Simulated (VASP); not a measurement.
# HCl in VASP: further runs, part 2 of 2

VASP 6.6.1.

### Step 4. Molecular dynamics, PBE+D3(BJ)

Contents of INCAR:

```
SYSTEM = HCl
PREC = Accurate
ENCUT = 520
EDIFF = 1E-5
ISMEAR = -1
SIGMA = 0.05
LREAL = .False.
LASPH = .True.
NELM = 100
ALGO = Normal
ISIF = 2
LWAVE = .False.
LCHARG = .False.
GGA = PE
IVDW = 12
NBANDS = 36
IBRION = 0
NSW = 40
POTIM = 0.5
TEBEG = 1500.0
TEEND = 1500.0
ISYM = 0
NELMIN = 4
RANDOM_SEED = 622489 0 0
MDALGO = 2
SMASS = 0
```

Contents of KPOINTS:

```
Automatic mesh
0
Gamma
  1 1 1
  0 0 0
```

Contents of POSCAR:

```
HCl
1.0
    6.5061090000      0.0000000000      0.0000000000
    0.0000000000      6.5061090000      0.0000000000
    0.0000000000      0.0000000000      6.5061090000
Cl H
6 6
Direct
    0.7224380900      0.3125076600      0.8893761600
    0.3861943600      0.8398662700      0.0778929700
    0.7832636900      0.6625232200      0.2857569700
    0.2899855900      0.5113926800      0.6831058700
    0.5481857200      1.0751094000      0.4604790600
    1.0362168800      0.2474526800      0.2467171100
    0.5581222400      0.1979630000      0.9149229700
    0.2530228100      0.9610354600     -0.0612626500
    0.7591663200      0.8458161000      0.2595784400
    0.3862605400      0.6209890500      0.5549008400
    0.6136909600      1.2012508900      0.3352539800
    1.0798964500      0.4104123000      0.3422086600
```

Potentials or basis: VASP PAW PBE potentials, release 64 (Cl, H).

On the command line:

```bash
cat potpaw_PBE.64/Cl/POTCAR potpaw_PBE.64/H/POTCAR > POTCAR
mpirun -np 1 vasp_gam > vasp.out
```

OUTCAR:

```text
SYSTEM = HCl
   PREC = Accurate
   ENCUT = 520
   EDIFF = 1E-5
   ISMEAR = -1
   LREAL = .False.
   LASPH = .True.
   NELM = 100
   ISIF = 2
   GGA = PE
   IVDW = 12
   IBRION = 0
   NSW = 40
   POTIM = 0.5
   TEBEG = 1500.0
   ISYM = 0
   NELMIN = 4
 IVDW          = 12

 ion  position               nearest neighbor table
   1  0.722  0.313  0.889-   7 1.31
   2  0.386  0.840  0.078-   8 1.48
   3  0.783  0.663  0.286-   9 1.21
   4  0.290  0.511  0.683-  10 1.26
   5  0.548  0.075  0.460-  11 1.23
   6  0.036  0.247  0.247-  12 1.26
   7  0.558  0.198  0.915-   1 1.31
   8  0.253  0.961  0.939-   2 1.48
   9  0.759  0.846  0.260-   3 1.21
  10  0.386  0.621  0.555-   4 1.26
  11  0.614  0.201  0.335-   5 1.23
  12  0.080  0.410  0.342-   6 1.26

IMPORTANT INFORMATION: All symmetrisations will be switched off!
NOSYMM: (Re-)initialisation of all symmetry stuff for point group C_1.

----------------------------------------------------------------------------------------

                                     Primitive cell

  volume of cell :     275.4000

  direct lattice vectors                    reciprocal lattice vectors
     6.506109000  0.000000000  0.000000000     0.153701698  0.000000000  0.000000000
     0.000000000  6.506109000  0.000000000     0.000000000  0.153701698  0.000000000
     0.000000000  0.000000000  6.506109000     0.000000000  0.000000000  0.153701698

  length of vectors
     6.506109000  6.506109000  6.506109000     0.153701698  0.153701698  0.153701698

  position of ions in fractional coordinates (direct lattice)
     0.722438090  0.312507660  0.889376160
     0.386194360  0.839866270  0.077892970
     0.783263690  0.662523220  0.285756970
     0.289985590  0.511392680  0.683105870
     0.548185720  0.075109400  0.460479060
     0.036216880  0.247452680  0.246717110
     0.558122240  0.197963000  0.914922970
     0.253022810  0.961035460  0.938737350
     0.759166320  0.845816100  0.259578440
     0.386260540  0.620989050  0.554900840
     0.613690960  0.201250890  0.335253980
     0.079896450  0.410412300  0.342208660

  ion indices of the primitive-cell ions
   primitive index   ion index
                 1           1
                 2           2
                 3           3
                 4           4
                 5           5
                 6           6
                 7           7
                 8           8
                 9           9
                10          10
                11          11
                12          12

----------------------------------------------------------------------------------------

 KPOINTS: Automatic mesh

Automatic generation of k-mesh.
 Grid dimensions read from file:
 generate k-points for:    1    1    1

 Generating k-lattice:

  Cartesian coordinates                     Fractional coordinates (reciprocal lattice)
     0.153701698  0.000000000  0.000000000     1.000000000  0.000000000  0.000000000
     0.000000000  0.153701698  0.000000000     0.000000000  1.000000000  0.000000000
     0.000000000  0.000000000  0.153701698     0.000000000  0.000000000  1.000000000

  Length of vectors
     0.153701698  0.153701698  0.153701698

  Shift w.r.t. Gamma in fractional coordinates (k-lattice)
     0.000000000  0.000000000  0.000000000

 Subroutine IBZKPT returns following result:
 ===========================================

 Found      1 irreducible k-points:

 Following reciprocal coordinates:
            Coordinates               Weight
  0.000000  0.000000  0.000000      1.000000
   k-points           NKPTS =      1   k-points in BZ     NKDIM =      1   number of bands    NBANDS=     36
   number of dos      NEDOS =    301   number of ions     NIONS =     12
   total plane-waves  NPLWV = 110592
   dimension x,y,z NGX =    48 NGY =   48 NGZ =   48
   dimension x,y,z NGXF=    96 NGYF=   96 NGZF=   96
   ions per type =               6   6
   NGX,Y,Z   is equivalent  to a cutoff of  12.27, 12.27, 12.27 a.u.
   NGXF,Y,Z  is equivalent  to a cutoff of  24.53, 24.53, 24.53 a.u.
 SYSTEM =  HCl
   PREC   = accura    normal or accurate (medium, high low for compatibility)
   ISTART =      0    job   : 0-new  1-cont  2-samecut
   ICHARG =      2    charge: 1-file 2-atom 10-const
   ISPIN  =      1    spin polarized calculation?
   LNONCOLLINEAR =      F non collinear calculations
   LSORBIT =      F    spin-orbit coupling
   LASPH  =      T    aspherical Exc in radial PAW
   ENCUT  =  520.0 eV  38.22 Ry    6.18 a.u.  12.10 12.10 12.10*2*pi/ulx,y,z
   NELM   =    100;   NELMIN=  4; NELMDL= -5     # of ELM steps
   EDIFF  = 0.1E-04   stopping-criterion for ELM
   LREAL  =      F    real-space projection
   EDIFFG = 0.1E-03   stopping-criterion for IOM
   NSW    =     40    number of steps for IOM
   IBRION =      0    ionic relax: 0-MD 1-quasi-New 2-CG
   NFREE  =      0    steps in history (QN), initial steepest desc. (CG)
   ISIF   =      2    stress and relaxation
   ISYM   =      0    0-nonsym 1-usesym 2-fastsym
   POTIM  = 0.5000    time-step for ionic-motion
   TEBEG  = 1500.0;   TEEND  =1500.0 temperature during run
   PSTRESS=    0.0 pullay stress
   NELECT =      48.0000    total number of electrons
   NUPDOWN=      -1.0000    fix difference up-down
   EMIN   =  10.00;   EMAX   =-10.00  energy-range for DOS
   EFERMI =   0.00;   METHOD = LEGACY
   ISMEAR =    -1;   SIGMA  =   0.05  broadening in eV -4-tet -1-fermi 0-gaus
   EFERMI_NEDOS =   21; number of points for ismear=-14 and -15
   IALGO  =     38    algorithm
   IMIX   =      4    mixing-type and parameters
     AMIX     =   0.40;   BMIX     =  1.00
     AMIX_MAG =   1.60;   BMIX_MAG =  1.00
  volume/ion in A,a.u.               =      22.95       154.87
  Fermi-wavevector in a.u.,A,eV,Ry     =   0.914465  1.728089 11.377829  0.836247
  Thomas-Fermi vector in A             =   2.039095
   LORBIT       =      0    0 simple, 1 ext, 2 COOP (PROOUT), +10 PAW based schemes
   GGA     = PE    functional components
   LHFCALC =     F    Hartree Fock is set to
   AEXX    =    0.0000 exact exchange contribution
   IVDW    =    12    specifies the selected vdW correction
   LEPSILON=     F    determine dielectric tensor
   LRPA    =     F    only Hartree local field effects (RPA)
 molecular dynamics for ions
 non-spin polarized calculation
  energy-cutoff  :      520.00
  volume of cell :      275.40
 maximum number of plane-waves:      3721
   NGX = 25   NGY = 25   NGZ = 25

--------------------------------------- Ionic step        1  -------------------------------------------

 number of electron      47.9999993 magnetization

 Free energy of the ion-electron system (eV)
  ---------------------------------------------------
  ext. energy  EPLUGINS =         0.00000000
  ---------------------------------------------------
  free energy    TOTEN  =       -35.44941422 eV

  energy without entropy =      -35.44941422  energy(sigma->0) =      -35.44941422

------------------------ aborting loop because EDIFF is reached ----------------------------------------

 Edisp (eV)   -0.85378

 E8    (eV) :    -0.2586
[... 161 lines left out ...]
  ENERGY OF THE ELECTRON-ION-THERMOSTAT SYSTEM (eV)
  ---------------------------------------------------
% ion-electron   TOTEN  =       -36.619391  see above
  kinetic energy EKIN   =         2.436770
  kin. lattice  EKIN_LAT=         0.000000  (temperature 1713.78 K)
  nose potential ES     =         0.006563
  nose kinetic   EPS    =         0.000693
  ---------------------------------------------------
  total energy   ETOTAL =       -34.175365 eV

[... ionic steps 4 to 37 ...]

--------------------------------------- Ionic step       38  -------------------------------------------

 number of electron      48.0000001 magnetization

------------------------ aborting loop because EDIFF is reached ----------------------------------------
[... 115 lines left out ...]
--------------------------------------- Ionic step       40  -------------------------------------------

 number of electron      47.9999998 magnetization

 Free energy of the ion-electron system (eV)
  ---------------------------------------------------
  ext. energy  EPLUGINS =         0.00000000
  ---------------------------------------------------
  free energy    TOTEN  =       -35.15416926 eV

  energy without entropy =      -35.15416926  energy(sigma->0) =      -35.15416926

 E-fermi :  -1.1060     XC(G=0):  -6.4373

 val. band max:       -2.3501592123   @ k =   0.0000   0.0000   0.0000
 cond. band min:       1.4870621321   @ k =   0.0000   0.0000   0.0000
 fundamental gap:      3.8372213443
 Fermi energy:        -1.1059765489

 k-point     1 :       0.0000    0.0000    0.0000
  band No.  band energies     occupation
      1     -17.6557      2.00000
      2     -17.1250      2.00000
      3     -16.6810      2.00000
      4     -16.3954      2.00000
      5     -16.3243      2.00000
      6     -15.9682      2.00000
[... 77 lines left out ...]
  ENERGY OF THE ELECTRON-ION-THERMOSTAT SYSTEM (eV)
  ---------------------------------------------------
% ion-electron   TOTEN  =       -36.019037  see above
  kinetic energy EKIN   =         2.729687
  kin. lattice  EKIN_LAT=         0.000000  (temperature 1919.79 K)
  nose potential ES     =        -0.895633
  nose kinetic   EPS    =         0.005763
  ---------------------------------------------------
  total energy   ETOTAL =       -34.179220 eV
```

Run time: 3.5 min. Hardware: 1 thread of Intel Xeon 8481C, shared host; peak memory 0.34 GiB.

Results:

* Dispersion energy per atom: -0.072 eV

Caveat: the k points lie up to 0.97 Å⁻¹ apart, too coarse for converged energies, forces and pressures.

### Step 5. Overview

```csv
task,cell,pressure (GPa),largest force (eV/Å)
single point,"as given, atomic positions A",-1.3,2.74
single point,"as given, atomic positions B",3.2,2.26
molecular dynamics,"as given, atomic positions C",-,-
```

Alike in all rows: level PBE+D3(BJ); potentials or basis VASP PAW PBE potentials, release 64 (Cl, H); no spin polarisation; k mesh 1 × 1 × 1; cutoff (eV) 520; smearing fermi-dirac 0.05 eV.

Caveats: all runs use coarse meshes; the atoms stand as in a frame of molecular dynamics (at least some runs).

Absolute energies hang on the potentials; compare differences alone.
